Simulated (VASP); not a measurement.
# CsI (Pm-3m) in VASP: further runs

CsI is run at these levels: PBE; tasks: electric field gradients.

Everything below comes from runs of VASP 6.6.1. Logs are shortened: lines on timing, memory, paths and dates and some standing lists are left out, and cuts for length are marked.

**1. The cell of the first run**

Symmetry: Pm-3m, No. 221, cubic system. The conventional cell has a = 4.567 Å, b = 4.567 Å, c = 4.567 Å, α = 90.00°, β = 90.00°, γ = 90.00°. Cs (site symmetry m-3m) has 8 I at 3.95 Å and 6 Cs at 4.57 Å within 5.2 Å. I (site symmetry m-3m) has 8 Cs at 3.95 Å and 6 I at 4.57 Å within 5.2 Å.

**2. Electric field gradients, PBE**

INCAR

```
SYSTEM = CsI
PREC = Accurate
ENCUT = 400
EDIFF = 1E-8
ISMEAR = -1
SIGMA = 0.02
LREAL = .False.
LASPH = .True.
NELM = 120
ALGO = Normal
ISIF = 2
LWAVE = .False.
LCHARG = .False.
GGA = PE
LEFG = .True.
NBANDS = 15
GGA_COMPAT = .False.
```

KPOINTS

```
Automatic mesh
0
Gamma
  6 6 6
  0 0 0
```

POSCAR

```
CsI
1.0
    4.5667000000      0.0000000000      0.0000000000
    0.0000000000      4.5667000000      0.0000000000
    0.0000000000      0.0000000000      4.5667000000
Cs I
1 1
Direct
    0.0000000000      0.0000000000      0.0000000000
    0.5000000000      0.5000000000      0.5000000000
```

Potentials or basis: VASP PAW PBE potentials, release 64 (Cs_sv, I).

Launch:

```console
> cat potpaw_PBE.64/Cs_sv/POTCAR potpaw_PBE.64/I/POTCAR > POTCAR
> mpirun -np 1 vasp_std > vasp.out
```

OUTCAR:

```text
SYSTEM = CsI
   PREC = Accurate
   ENCUT = 400
   EDIFF = 1E-8
   ISMEAR = -1
   LREAL = .False.
   LASPH = .True.
   NELM = 120
   ISIF = 2
   GGA = PE

 ion  position               nearest neighbor table
   1  0.000  0.000  0.000-
   2  0.500  0.500  0.500-

  LATTYP: Found a simple cubic cell.
 ALAT       =     4.5667000000

  Lattice vectors:

 A1 = (   4.5667000000,   0.0000000000,   0.0000000000)
 A2 = (   0.0000000000,   4.5667000000,   0.0000000000)
 A3 = (   0.0000000000,   0.0000000000,   4.5667000000)

Analysis of symmetry for initial positions (statically):
=====================================================================
 Subroutine PRICEL returns:
 Original cell was already a primitive cell.

 Routine SETGRP: Setting up the symmetry group for a
 simple cubic supercell.

 Subroutine GETGRP returns: Found 48 space group operations
 (whereof 48 operations were pure point group operations)
 out of a pool of 48 trial point group operations.

The static configuration has the point symmetry O_h .

Analysis of symmetry for dynamics (positions and initial velocities):
=====================================================================
 Subroutine PRICEL returns:
 Original cell was already a primitive cell.

 Routine SETGRP: Setting up the symmetry group for a
 simple cubic supercell.

 Subroutine GETGRP returns: Found 48 space group operations
 (whereof 48 operations were pure point group operations)
 out of a pool of 48 trial point group operations.

The dynamic configuration has the point symmetry O_h .

 Subroutine INISYM returns: Found 48 space group operations
 (whereof 48 operations are pure point group operations),
 and found     1 'primitive' translations

----------------------------------------------------------------------------------------

                                     Primitive cell

  volume of cell :      95.2374

  direct lattice vectors                    reciprocal lattice vectors
     4.566700000  0.000000000  0.000000000     0.218976504  0.000000000  0.000000000
     0.000000000  4.566700000  0.000000000     0.000000000  0.218976504  0.000000000
     0.000000000  0.000000000  4.566700000     0.000000000  0.000000000  0.218976504

  length of vectors
     4.566700000  4.566700000  4.566700000     0.218976504  0.218976504  0.218976504

  position of ions in fractional coordinates (direct lattice)
     0.000000000  0.000000000  0.000000000
     0.500000000  0.500000000  0.500000000

  ion indices of the primitive-cell ions
   primitive index   ion index
                 1           1
                 2           2

----------------------------------------------------------------------------------------

 KPOINTS: Automatic mesh

Automatic generation of k-mesh.
 Grid dimensions read from file:
 generate k-points for:    6    6    6

 Generating k-lattice:

  Cartesian coordinates                     Fractional coordinates (reciprocal lattice)
     0.036496084  0.000000000  0.000000000     0.166666667  0.000000000  0.000000000
     0.000000000  0.036496084  0.000000000     0.000000000  0.166666667  0.000000000
     0.000000000  0.000000000  0.036496084     0.000000000  0.000000000  0.166666667

  Length of vectors
     0.036496084  0.036496084  0.036496084

  Shift w.r.t. Gamma in fractional coordinates (k-lattice)
     0.000000000  0.000000000  0.000000000

 Subroutine IBZKPT returns following result:
 ===========================================

 Found     20 irreducible k-points:

 Following reciprocal coordinates:
            Coordinates               Weight
  0.000000  0.000000  0.000000      1.000000
  0.166667  0.000000  0.000000      6.000000
  0.333333  0.000000  0.000000      6.000000
  0.500000  0.000000  0.000000      3.000000
  0.166667  0.166667  0.000000     12.000000
  0.333333  0.166667  0.000000     24.000000
[... 12 lines left out ...]
  0.500000  0.500000  0.333333      6.000000
  0.500000  0.500000  0.500000      1.000000
   k-points           NKPTS =     20   k-points in BZ     NKDIM =     20   number of bands    NBANDS=     15
   number of dos      NEDOS =    301   number of ions     NIONS =      2
   total plane-waves  NPLWV =  27000
   dimension x,y,z NGX =    30 NGY =   30 NGZ =   30
   dimension x,y,z NGXF=    60 NGYF=   60 NGZF=   60
   ions per type =               1   1
   NGX,Y,Z   is equivalent  to a cutoff of  10.92, 10.92, 10.92 a.u.
   NGXF,Y,Z  is equivalent  to a cutoff of  21.84, 21.84, 21.84 a.u.
 SYSTEM =  CsI
   PREC   = accura    normal or accurate (medium, high low for compatibility)
   ISTART =      0    job   : 0-new  1-cont  2-samecut
   ICHARG =      2    charge: 1-file 2-atom 10-const
   ISPIN  =      1    spin polarized calculation?
   LNONCOLLINEAR =      F non collinear calculations
   LSORBIT =      F    spin-orbit coupling
   LASPH  =      T    aspherical Exc in radial PAW
   ENCUT  =  400.0 eV  29.40 Ry    5.42 a.u.   7.45  7.45  7.45*2*pi/ulx,y,z
   NELM   =    120;   NELMIN=  2; NELMDL= -5     # of ELM steps
   EDIFF  = 0.1E-07   stopping-criterion for ELM
   LREAL  =      F    real-space projection
   EDIFFG = 0.1E-06   stopping-criterion for IOM
   NSW    =      0    number of steps for IOM
   IBRION =     -1    ionic relax: 0-MD 1-quasi-New 2-CG
   NFREE  =      0    steps in history (QN), initial steepest desc. (CG)
   ISIF   =      2    stress and relaxation
   ISYM   =      2    0-nonsym 1-usesym 2-fastsym
   POTIM  = 0.5000    time-step for ionic-motion
   TEBEG  =    0.0;   TEEND  =   0.0 temperature during run
   PSTRESS=    0.0 pullay stress
   NELECT =      16.0000    total number of electrons
   NUPDOWN=      -1.0000    fix difference up-down
   EMIN   =  10.00;   EMAX   =-10.00  energy-range for DOS
   EFERMI =   0.00;   METHOD = LEGACY
   ISMEAR =    -1;   SIGMA  =   0.02  broadening in eV -4-tet -1-fermi 0-gaus
   EFERMI_NEDOS =   21; number of points for ismear=-14 and -15
   IALGO  =     38    algorithm
   IMIX   =      4    mixing-type and parameters
     AMIX     =   0.40;   BMIX     =  1.00
     AMIX_MAG =   1.60;   BMIX_MAG =  1.00
  volume/ion in A,a.u.               =      47.62       321.35
  Fermi-wavevector in a.u.,A,eV,Ry     =   0.903328  1.707043 11.102385  0.816002
  Thomas-Fermi vector in A             =   2.026641
   LORBIT       =      0    0 simple, 1 ext, 2 COOP (PROOUT), +10 PAW based schemes
   GGA     = PE    functional components
   LHFCALC =     F    Hartree Fock is set to
   AEXX    =    0.0000 exact exchange contribution
   IVDW    =     0    specifies the selected vdW correction
   LEPSILON=     F    determine dielectric tensor
   LRPA    =     F    only Hartree local field effects (RPA)
 non-spin polarized calculation
  energy-cutoff  :      400.00
  volume of cell :       95.24
 maximum number of plane-waves:      1755
 NGX is ok and might be reduce to    30

 number of electron      16.0000007 magnetization

 Free energy of the ion-electron system (eV)
  ---------------------------------------------------
  ext. energy  EPLUGINS =         0.00000000
  ---------------------------------------------------
  free energy    TOTEN  =        -5.42719104 eV

  energy without entropy =       -5.42719104  energy(sigma->0) =       -5.42719104

 E-fermi :   1.2391     XC(G=0):  -7.7684

 val. band max:        0.8134060192   @ k =   0.5000   0.5000   0.0000
 cond. band min:       4.6894870586   @ k =   0.0000   0.0000   0.0000
 fundamental gap:      3.8760810394
 Fermi energy:         1.2390944565

 k-point     1 :       0.0000    0.0000    0.0000
  band No.  band energies     occupation
      1     -19.5757      2.00000
      2      -9.8441      2.00000
      3      -6.2776      2.00000
      4      -6.2776      2.00000
      5      -6.2776      2.00000
      6       0.7246      2.00000
      7       0.7246      2.00000
      8       0.7246      2.00000
      9       4.6895      0.00000
     10       4.9943      0.00000
     11       4.9943      0.00000
     12       8.5744      0.00000
     13       8.5744      0.00000
     14       8.5744      0.00000
     15      11.0049      0.00000

 k-point     2 :       0.1667    0.0000    0.0000
  band No.  band energies     occupation
      1     -19.5696      2.00000
      2      -9.8465      2.00000
      3      -6.3173      2.00000
      4      -6.2619      2.00000
      5      -6.2619      2.00000
      6       0.2540      2.00000
      7       0.6871      2.00000
      8       0.6871      2.00000
      9       5.1606      0.00000
     10       5.2593      0.00000
     11       5.6110      0.00000
     12       8.4963      0.00000
     13       8.4963      0.00000
     14       8.6994      0.00000
     15       9.8235      0.00000

 k-point     3 :       0.3333    0.0000    0.0000
  band No.  band energies     occupation
      1     -19.5572      2.00000
      2      -9.8535      2.00000
      3      -6.3846      2.00000
      4      -6.2301      2.00000
      5      -6.2301      2.00000
      6      -0.4548      2.00000
      7       0.6095      2.00000
      8       0.6095      2.00000
      9       5.6183      0.00000
     10       6.4316      0.00000
     11       6.9120      0.00000
     12       8.3710      0.00000
     13       8.5307      0.00000
     14       8.5307      0.00000
     15       9.0103      0.00000
[... 271 lines left out ...]
 k-point    19 :       0.5000    0.5000    0.3333
  band No.  band energies     occupation
      1     -19.5131      2.00000
      2      -9.5966      2.00000
      3      -6.5577      2.00000
      4      -6.5577      2.00000
      5      -6.4444      2.00000
      6      -0.3862      2.00000
      7      -0.3862      2.00000
      8      -0.2304      2.00000
      9       6.9049      0.00000
     10       7.4954      0.00000
     11       7.4954      0.00000
     12       7.9185      0.00000
     13       9.3659      0.00000
     14       9.3659      0.00000
     15      10.5616      0.00000

 k-point    20 :       0.5000    0.5000    0.5000
  band No.  band energies     occupation
      1     -19.5078      2.00000
      2      -9.5696      2.00000
      3      -6.5288      2.00000
      4      -6.5288      2.00000
      5      -6.5288      2.00000
      6      -0.4955      2.00000
      7      -0.4955      2.00000
      8      -0.4955      2.00000
      9       7.9883      0.00000
     10       7.9883      0.00000
     11       7.9883      0.00000
     12       8.6734      0.00000
     13       8.6734      0.00000
     14       8.6734      0.00000
     15      10.6059      0.00000

------------------------ aborting loop because EDIFF is reached ----------------------------------------

  FORCE on cell =-STRESS in cart. coord.  units (eV):
  Direction    XX          YY          ZZ          XY          YZ          ZX
  --------------------------------------------------------------------------------------
  -------------------------------------------------------------------------------------
  Total        0.4640878      0.4640878      0.4640878      0.0000000      0.0000000      0.0000000
  in kB        7.8073436      7.8073436      7.8073436      0.0000000      0.0000000      0.0000000
  external PRESSURE =       7.8073436 kB  Pullay stress =       0.0000000 kB

 VOLUME and BASIS-vectors are now :
 -----------------------------------------------------------------------------
  energy-cutoff  :      400.00
  volume of cell :       95.24
      direct lattice vectors                 reciprocal lattice vectors
     4.566700000  0.000000000  0.000000000     0.218976504  0.000000000  0.000000000
     0.000000000  4.566700000  0.000000000     0.000000000  0.218976504  0.000000000
     0.000000000  0.000000000  4.566700000     0.000000000  0.000000000  0.218976504

 POSITION                                       TOTAL-FORCE (eV/Angst)
 -----------------------------------------------------------------------------------
      0.00000      0.00000      0.00000         0.000000      0.000000      0.000000
      2.28335      2.28335      2.28335         0.000000      0.000000      0.000000
 -----------------------------------------------------------------------------------
    total drift:                                0.000000     -0.000000     -0.000000

  FREE ENERGIE OF THE ION-ELECTRON SYSTEM (eV)
  ---------------------------------------------------
  free  energy   TOTEN  =        -5.4271910379 eV

  energy  without entropy=       -5.4271910379  energy(sigma->0) =       -5.42719104

 Electric field gradients (V/A^2)
---------------------------------------------------------------------
 ion       V_xx      V_yy      V_zz      V_xy      V_xz      V_yz
---------------------------------------------------------------------
   1      -0.000    -0.000    -0.000     0.000    -0.000     0.000
   2      -0.000    -0.000    -0.000    -0.000    -0.000     0.000
---------------------------------------------------------------------

 Electric field gradients after diagonalization (V/A^2)
 (convention: |V_zz| > |V_xx| > |V_yy|)
----------------------------------------------------------------------
 ion       V_xx      V_yy      V_zz     asymmetry (V_yy - V_xx)/ V_zz
----------------------------------------------------------------------
   1      -0.000    -0.000    -0.000      -0.019
   2      -0.000    -0.000    -0.000      -0.111
----------------------------------------------------------------------

           NMR quadrupolar parameters

 Cq : quadrupolar parameter    Cq=e*Q*V_zz/h
 eta: asymmetry parameters     (V_yy - V_xx)/ V_zz
 Q  : nuclear electric quadrupole moment in mb (millibarn)
----------------------------------------------------------------------
 ion       Cq(MHz)       eta       Q (mb)
----------------------------------------------------------------------
   1      -0.000      -0.019       1.000
   2      -0.000      -0.111       1.000
----------------------------------------------------------------------
```

It took 22 s on 1 thread of AMD EPYC 7R13 (Zen 3), shared host; peak memory 0.14 GiB.

What came out:

```
Free energy                             : -5.4272 eV
Pressure                                : 0.8 GPa
Band gap on the k mesh                  : 3.88 eV (least direct gap 3.96 eV)
Largest electric field gradient by atom : under 0.05 V/Å² on every atom
```

Levels at points of the mesh, in eV from the valence-band top:
| k point | band 4 | band 5 | band 6 | band 7 | band 8 | band 9 | band 10 | band 11 | band 12 | band 13 |
| --- | --- | --- | --- | --- | --- | --- | --- | --- | --- | --- |
| (0.00, 0.00, 0.00) | -7.09 | -7.09 | -0.09 | -0.09 | -0.09 | 3.88 | 4.18 | 4.18 | 7.76 | 7.76 |
| (0.50, 0.00, 0.00) | -7.03 | -7.03 | -1.56 | -0.24 | -0.24 | 5.20 | 6.49 | 6.73 | 6.82 | 7.90 |
| (0.50, 0.50, 0.00) | -7.45 | -6.99 | -0.86 | -0.86 | 0.00 | 4.24 | 4.92 | 6.10 | 6.10 | 9.54 |
| (0.50, 0.50, 0.50) | -7.34 | -7.34 | -1.31 | -1.31 | -1.31 | 7.17 | 7.17 | 7.17 | 7.86 | 7.86 |

Caveat: spin-orbit coupling is left out, which moves the levels of the heavy elements. A k mesh can miss the band edges.

[end of part 1 of 2]
